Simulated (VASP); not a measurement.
# Pt (Fmmm) in VASP: single point with PBEsol

Aim: the single point of Pt with PBEsol.

Program: VASP 6.6.1. These are calculated values, not measurements. Logs are shortened: lines on timing, memory, paths and dates and some standing lists are left out, and cuts for length are marked.

## (1) The cell of the first run

It takes space group Fmmm (No. 69, orthorhombic). The conventional cell has a = 3.168 Å, b = 4.257 Å, c = 4.705 Å, α = 90.00°, β = 90.00°, γ = 90.00°. Pt (site symmetry mmm) has 14 Pt at 2.65 to 3.17 Å within 3.5 Å.

## (2) Single point, PBEsol (strain -0.1000 x Voigt [0, 0, 0, 0, 0, 1])

The input, INCAR:

```
SYSTEM = Pt
  ALGO = Fast
  EDIFF = 1E-6
  ENCUT = 520
  GGA = PS
  ISIF = 2
  ISMEAR = 0
  LASPH = .TRUE.
  LCHARG = .TRUE.
  LELF = .TRUE.
  LREAL = .FALSE.
  LVHAR = .TRUE.
  LWAVE = .FALSE.
  NBANDS = 11
  NELM = 100
  PREC = Accurate
  SIGMA = 0.15
```

The input, KPOINTS:

```
k-points
0
G
  22 22 22
  0 0 0
```

The input, POSCAR:

```
Pt
1.0
   -1.6634310000      1.6634310000      1.5842200000
    1.6634310000     -1.6634310000      1.5842200000
    1.5050090000      1.5050090000     -1.5842200000
Pt
1
Direct
    0.0000000000      0.0000000000      0.0000000000
```

Potentials or basis: VASP PAW PBE potentials, release 64 (Pt).

Run with:

```
cat potpaw_PBE.64/Pt/POTCAR > POTCAR
mpirun -np 1 vasp_std > vasp.out
```

OUTCAR:

```text
SYSTEM = Pt
   EDIFF = 1E-6
   ENCUT = 520
   GGA = PS
   ISIF = 2
   ISMEAR = 0
   LASPH = .TRUE.
   LREAL = .FALSE.
   NELM = 100
   PREC = Accurate

 ion  position               nearest neighbor table
   1  0.000  0.000  0.000-

  LATTYP: Found a face centered orthorhombic cell.
 ALAT       =     3.1684400000
 B/A-ratio  =     1.3435028843
 C/A-ratio  =     1.4849242405

  Lattice vectors:

 A1 = (  -0.1584220000,   3.1684400000,   0.0000000000)
 A2 = (  -1.6634310000,   1.6634310000,   1.5842200000)
 A3 = (   1.5050090000,   1.5050090000,   1.5842200000)

Analysis of symmetry for initial positions (statically):
=====================================================================
 Subroutine PRICEL returns:
 Original cell was already a primitive cell.

 Routine SETGRP: Setting up the symmetry group for a
 face centered orthorhombic supercell.

 Subroutine GETGRP returns: Found  8 space group operations
 (whereof  8 operations were pure point group operations)
 out of a pool of  8 trial point group operations.

The static configuration has the point symmetry D_2h.

Analysis of symmetry for dynamics (positions and initial velocities):
=====================================================================
 Subroutine PRICEL returns:
 Original cell was already a primitive cell.

 Routine SETGRP: Setting up the symmetry group for a
 face centered orthorhombic supercell.

 Subroutine GETGRP returns: Found  8 space group operations
 (whereof  8 operations were pure point group operations)
 out of a pool of  8 trial point group operations.

The dynamic configuration has the point symmetry D_2h.

 Subroutine INISYM returns: Found  8 space group operations
 (whereof  8 operations are pure point group operations),
 and found     1 'primitive' translations

----------------------------------------------------------------------------------------

                                     Primitive cell

  volume of cell :      15.8642

  direct lattice vectors                    reciprocal lattice vectors
    -1.663431000  1.663431000  1.584220000     0.015820187  0.316403740  0.315612731
     1.663431000 -1.663431000  1.584220000     0.316403740  0.015820187  0.315612731
     1.505009000  1.505009000 -1.584220000     0.332223927  0.332223927  0.000000000

  length of vectors
     2.836152040  2.836152040  2.653272920     0.447183408  0.447183408  0.469835583

  position of ions in fractional coordinates (direct lattice)
     0.000000000  0.000000000  0.000000000

  ion indices of the primitive-cell ions
   primitive index   ion index
                 1           1

----------------------------------------------------------------------------------------

 KPOINTS: k-points

Automatic generation of k-mesh.
 Grid dimensions read from file:
 generate k-points for:   22   22   22

 Generating k-lattice:

  Cartesian coordinates                     Fractional coordinates (reciprocal lattice)
     0.000719099  0.014381988  0.014346033     0.045454545  0.000000000  0.000000000
     0.014381988  0.000719099  0.014346033     0.000000000  0.045454545  0.000000000
     0.015101088  0.015101088  0.000000000     0.000000000  0.000000000  0.045454545

  Length of vectors
     0.020326519  0.020326519  0.021356163

  Shift w.r.t. Gamma in fractional coordinates (k-lattice)
     0.000000000  0.000000000  0.000000000

 Subroutine IBZKPT returns following result:
 ===========================================

 Found   1530 irreducible k-points:

 Following reciprocal coordinates:
            Coordinates               Weight
  0.000000  0.000000  0.000000      1.000000
  0.045455  0.000000  0.000000      8.000000
  0.090909  0.000000  0.000000      8.000000
  0.136364  0.000000  0.000000      8.000000
  0.181818  0.000000  0.000000      8.000000
  0.227273  0.000000 -0.000000      8.000000
[... 16 lines left out ...]
  0.500000  0.045455  0.000000      8.000000
 -0.454545  0.045455  0.000000      8.000000
 [... further k-points ...]
   k-points           NKPTS =   1530   k-points in BZ     NKDIM =   1530   number of bands    NBANDS=     11
   number of dos      NEDOS =    301   number of ions     NIONS =      1
   total plane-waves  NPLWV =  11520
   dimension x,y,z NGX =    24 NGY =   24 NGZ =   20
   dimension x,y,z NGXF=    48 NGYF=   48 NGZF=   40
   ions per type =               1
   NGX,Y,Z   is equivalent  to a cutoff of  14.07, 14.07, 12.53 a.u.
   NGXF,Y,Z  is equivalent  to a cutoff of  28.14, 28.14, 25.06 a.u.
 SYSTEM =  Pt
   PREC   = accura    normal or accurate (medium, high low for compatibility)
   ISTART =      0    job   : 0-new  1-cont  2-samecut
   ICHARG =      2    charge: 1-file 2-atom 10-const
   ISPIN  =      1    spin polarized calculation?
   LNONCOLLINEAR =      F non collinear calculations
   LSORBIT =      F    spin-orbit coupling
   LASPH  =      T    aspherical Exc in radial PAW
   ENCUT  =  520.0 eV  38.22 Ry    6.18 a.u.   5.27  5.27  4.93*2*pi/ulx,y,z
   NELM   =    100;   NELMIN=  2; NELMDL= -5     # of ELM steps
   EDIFF  = 0.1E-05   stopping-criterion for ELM
   LREAL  =      F    real-space projection
   EDIFFG = 0.1E-04   stopping-criterion for IOM
   NSW    =      0    number of steps for IOM
   IBRION =     -1    ionic relax: 0-MD 1-quasi-New 2-CG
   NFREE  =      0    steps in history (QN), initial steepest desc. (CG)
   ISIF   =      2    stress and relaxation
   ISYM   =      2    0-nonsym 1-usesym 2-fastsym
   POTIM  = 0.5000    time-step for ionic-motion
   TEBEG  =    0.0;   TEEND  =   0.0 temperature during run
   PSTRESS=    0.0 pullay stress
   NELECT =      10.0000    total number of electrons
   NUPDOWN=      -1.0000    fix difference up-down
   EMIN   =  10.00;   EMAX   =-10.00  energy-range for DOS
   EFERMI =   0.00;   METHOD = LEGACY
   ISMEAR =     0;   SIGMA  =   0.15  broadening in eV -4-tet -1-fermi 0-gaus
   EFERMI_NEDOS =   21; number of points for ismear=-14 and -15
   IALGO  =     68    algorithm
   IMIX   =      4    mixing-type and parameters
     AMIX     =   0.40;   BMIX     =  1.00
     AMIX_MAG =   1.60;   BMIX_MAG =  1.00
  volume/ion in A,a.u.               =      15.86       107.06
  Fermi-wavevector in a.u.,A,eV,Ry     =   1.403681  2.652572 26.807830  1.970320
  Thomas-Fermi vector in A             =   2.526318
   LORBIT       =      0    0 simple, 1 ext, 2 COOP (PROOUT), +10 PAW based schemes
   GGA     = PS    functional components
   LHFCALC =     F    Hartree Fock is set to
   AEXX    =    0.0000 exact exchange contribution
   IVDW    =     0    specifies the selected vdW correction
   LEPSILON=     F    determine dielectric tensor
   LRPA    =     F    only Hartree local field effects (RPA)
 non-spin polarized calculation
 RMM-DIIS sequential band-by-band and
 Gauss-broadening in eV      SIGMA  =   0.15
  energy-cutoff  :      520.00
  volume of cell :       15.86
 maximum number of plane-waves:       448
 NGX is ok and might be reduce to    24

 number of electron      10.0000000 magnetization

 number of electron       9.9999999 magnetization

 Free energy of the ion-electron system (eV)
  ---------------------------------------------------
  ext. energy  EPLUGINS =         0.00000000
  ---------------------------------------------------
  free energy    TOTEN  =        -6.76192426 eV

  energy without entropy =       -6.74798396  energy(sigma->0) =       -6.75495411

 E-fermi :   9.9260     XC(G=0): -13.3144

 val. band max:        9.9253112216   @ k =  -0.4091   0.5000   0.2273
 cond. band min:       9.9281367463   @ k =  -0.1818   0.3636   0.2727
 fundamental gap:      0.0028255247
 Fermi energy:         9.9259875446

 k-point     1 :       0.0000    0.0000    0.0000
  band No.  band energies     occupation
      1       0.4238      2.00000
      2       5.7487      2.00000
      3       6.3295      2.00000
      4       7.1889      2.00000
      5       9.0227      2.00000
      6       9.1818      2.00000
      7      26.0606      0.00000
      8      27.0953      0.00000
      9      27.8420      0.00000
     10      36.0752      0.00000
     11      36.7838      0.00000

 k-point     2 :       0.0455    0.0000    0.0000
  band No.  band energies     occupation
      1       0.5085      2.00000
      2       5.7676      2.00000
      3       6.3501      2.00000
      4       7.1864      2.00000
      5       8.9870      2.00000
      6       9.1687      2.00000
      7      26.1584      0.00000
      8      27.1538      0.00000
      9      27.9198      0.00000
     10      35.0975      0.00000
     11      35.6608      0.00000

 k-point     3 :       0.0909    0.0000    0.0000
  band No.  band energies     occupation
      1       0.7578      2.00000
      2       5.8029      2.00000
      3       6.4117      2.00000
      4       7.1967      2.00000
      5       8.8857      2.00000
      6       9.1459      2.00000
      7      26.4066      0.00000
      8      27.2840      0.00000
      9      28.1207      0.00000
     10      33.7441      0.00000
     11      34.2078      0.00000

 k-point     4 :       0.1364    0.0000    0.0000
  band No.  band energies     occupation
      1       1.1561      2.00000
      2       5.8118      2.00000
      3       6.4798      2.00000
      4       7.2900      2.00000
      5       8.7582      2.00000
      6       9.1301      2.00000
      7      26.6413      0.00000
      8      27.2714      0.00000
      9      28.3991      0.00000
     10      32.5803      0.00000
     11      33.0316      0.00000
[... 239 lines left out ...]
 k-point    22 :       0.4545    0.0455    0.0000
  band No.  band energies     occupation
      1       3.4412      2.00000
      2       5.0196      2.00000
      3       8.8429      2.00000
      4       9.0507      2.00000
      5       9.9350      0.93196
      6      11.3514      0.00000
      7      16.3866      0.00000
      8      22.6671      0.00000
      9      26.2822      0.00000
     10      33.8095      0.00000
     11      33.9376      0.00000

 k-point    23 :       0.5000    0.0455    0.0000
  band No.  band energies     occupation
      1       3.4383      2.00000
      2       5.0210      2.00000
      3       8.8295      2.00000
      4       9.1013      2.00000
      5       9.9965      0.50603
      6      11.1796      0.00000
      7      16.4356      0.00000
      8      22.6594      0.00000
      9      26.2865      0.00000
     10      33.8496      0.00000
     11      34.0215      0.00000

 k-point    24 :      -0.4545    0.0455    0.0000
  band No.  band energies     occupation
      1       3.4429      2.00000
      2       5.0726      2.00000
      3       8.6217      2.00000
      4       9.0671      2.00000
      5       9.6108      1.99704
      6      10.7574      0.00000
      7      17.3982      0.00000
      8      22.9222      0.00000
      9      26.6837      0.00000
     10      33.6675      0.00000
     11      34.1505      0.00000

 [... further k-points ...]

------------------------ aborting loop because EDIFF is reached ----------------------------------------

  FORCE on cell =-STRESS in cart. coord.  units (eV):
  Direction    XX          YY          ZZ          XY          YZ          ZX
  --------------------------------------------------------------------------------------
  -------------------------------------------------------------------------------------
  Total       -0.8404984     -0.8404984     -0.6842670      1.3798079      0.0000000     -0.0000000
  in kB      -84.8844393    -84.8844393    -69.1061639    139.3509165      0.0000000     -0.0000000
  external PRESSURE =     -79.6250142 kB  Pullay stress =       0.0000000 kB

 VOLUME and BASIS-vectors are now :
 -----------------------------------------------------------------------------
  energy-cutoff  :      520.00
  volume of cell :       15.86
      direct lattice vectors                 reciprocal lattice vectors
    -1.663431000  1.663431000  1.584220000     0.015820187  0.316403740  0.315612731
     1.663431000 -1.663431000  1.584220000     0.316403740  0.015820187  0.315612731
     1.505009000  1.505009000 -1.584220000     0.332223927  0.332223927  0.000000000

 POSITION                                       TOTAL-FORCE (eV/Angst)
 -----------------------------------------------------------------------------------
      0.00000      0.00000      0.00000        -0.000000      0.000000      0.000000
 -----------------------------------------------------------------------------------
    total drift:                               -0.000000     -0.000000      0.000000

  FREE ENERGIE OF THE ION-ELECTRON SYSTEM (eV)
  ---------------------------------------------------
  free  energy   TOTEN  =        -6.7619242590 eV

  energy  without entropy=       -6.7479839569  energy(sigma->0) =       -6.75495411
```

Run time: 2.1 min. Hardware: 1 thread of AMD EPYC 9R45 (Zen 5), shared host; peak memory 0.34 GiB.

Results:

```
Free energy            : -6.7619 eV
Pressure               : -8.0 GPa
Band gap on the k mesh : zero (bands 5 and 6 overlap by 2.65 eV)
```

Stress tensor (GPa, compression positive):
```
-8.49 13.94  0.00
13.94 -8.49  0.00
 0.00  0.00 -6.91
```

Levels at points of the mesh, in eV from the Fermi level:
```
           k point  band 2  band 3  band 4  band 5  band 6  band 7  band 8  band 9
(0.00, 0.00, 0.00)   -4.18   -3.60   -2.74   -0.90   -0.74   16.13   17.17   17.92
(0.50, 0.00, 0.00)   -4.92   -1.07   -0.63    0.26    0.98    6.38   12.79   16.40
(0.50, 0.50, 0.00)   -5.24   -0.70   -0.40   -0.19    0.74    5.08   13.93   16.54
(0.00, 0.00, 0.50)   -4.58   -1.40   -1.14    1.00    1.54    7.55   12.68   15.09
(0.50, 0.50, 0.50)   -5.98   -0.08    0.49    1.23    7.62    7.69    7.76   12.91
```

Caveat: the cell differs from its parent crystal (strain -0.1000 x Voigt [0, 0, 0, 0, 0, 1]); the cell stands under tension; the PAW data sets were made with another functional, which shifts forces and pressure a little; spin-orbit coupling is left out, which moves the levels of the heavy elements.
